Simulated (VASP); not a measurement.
**TaN: relaxation of cell and atoms with LDA**

TaN:

```
Ta N
1.0
     2.90653    0.00000    0.00000
    -1.45326    2.51713    0.00000
     0.00000    0.00000    2.85162
Ta N
1 1
Direct
  0.33333 0.66667 0.50000
  0.00000 0.00000 0.00000
```

```yaml
Program: VASP 6.6.1
Task: relaxation of cell and atoms
Functional: LDA
Potentials_or_basis: VASP PAW LDA potentials, release 64 (Ta_pv, N)
Cutoff: 600 eV
k_mesh: 18 × 18 × 14
Occupations: fermi-dirac, width 0.15 eV
Spin: no spin polarisation
Dipole_correction: no
Further_INCAR_settings: ALGO = Normal; EDIFF = 1e-07; IBRION = 2; EDIFFG = -0.001; NSW = 80; ISIF = 3
```

```json
{
  "Relaxed volume": "10.48 Å³/atom",
  "Relaxed cell": "a = 2.912 Å, b = 2.912 Å, c = 2.856 Å, α = 90.00°, β = 90.00°, γ = 120.00°",
  "Space group after relaxing (to 0.1 Å)": "P-6m2 (No. 187)",
  "Energy gained by relaxing": "0.3 meV/atom",
  "Ionic steps": "8",
  "Pressure after relaxing": "0.0 GPa",
  "Band gap on the k mesh": "zero (bands 8 and 9 overlap by 0.38 eV)"
}
```

The path:
| step | energy change (eV) | largest force (eV/Å) | pressure (GPa) | volume (Å³) |
| --- | --- | --- | --- | --- |
| 1 | 0.0000 | 0.0000 | 1.94 | 20.86 |
| 2 | 0.0036 | 0.0000 | -4.89 | 21.25 |
| 3 | -0.0006 | 0.0000 | -0.01 | 20.97 |
| 4 | -0.0006 | 0.0000 | 0.02 | 20.97 |
| 5 | -0.0006 | 0.0000 | 0.02 | 20.97 |
| 6 | -0.0006 | 0.0000 | 0.02 | 20.97 |
| 7 | -0.0006 | 0.0000 | -0.04 | 20.97 |
| 8 | -0.0006 | 0.0000 | -0.01 | 20.97 |

Final structure:
```
Ta N
1.0
     2.91189    0.00000    0.00000
    -1.45595    2.52177    0.00000
     0.00000    0.00000    2.85565
Ta N
1 1
Direct
  0.33333 0.66667 0.50000
  0.00000 0.00000 0.00000
```

Levels at points of the mesh, in eV from the Fermi level:
| k point | band 4 | band 5 | band 6 | band 7 | band 8 | band 9 | band 10 | band 11 | band 12 |
| --- | --- | --- | --- | --- | --- | --- | --- | --- | --- |
| (0.00, 0.00, 0.00) | -17.79 | -4.71 | -4.71 | -4.37 | -2.94 | 2.53 | 3.67 | 3.67 | 4.05 |
| (0.50, 0.00, 0.00) | -15.33 | -8.43 | -5.36 | -3.63 | -3.22 | 3.02 | 4.15 | 5.31 | 5.43 |
| (0.00, 0.00, 0.50) | -14.90 | -9.51 | -3.88 | -3.88 | -0.16 | -0.16 | 2.49 | 3.31 | 3.31 |
| (0.50, 0.00, 0.50) | -15.73 | -7.49 | -6.27 | -5.88 | -0.26 | 4.35 | 5.50 | 6.27 | 7.26 |

Wall time 4.9 min on 1 thread of Intel Xeon 8259CL, with other jobs on the host, peak memory 0.23 GiB.

Caveat: spin-orbit coupling is left out, which moves the levels of the heavy elements.
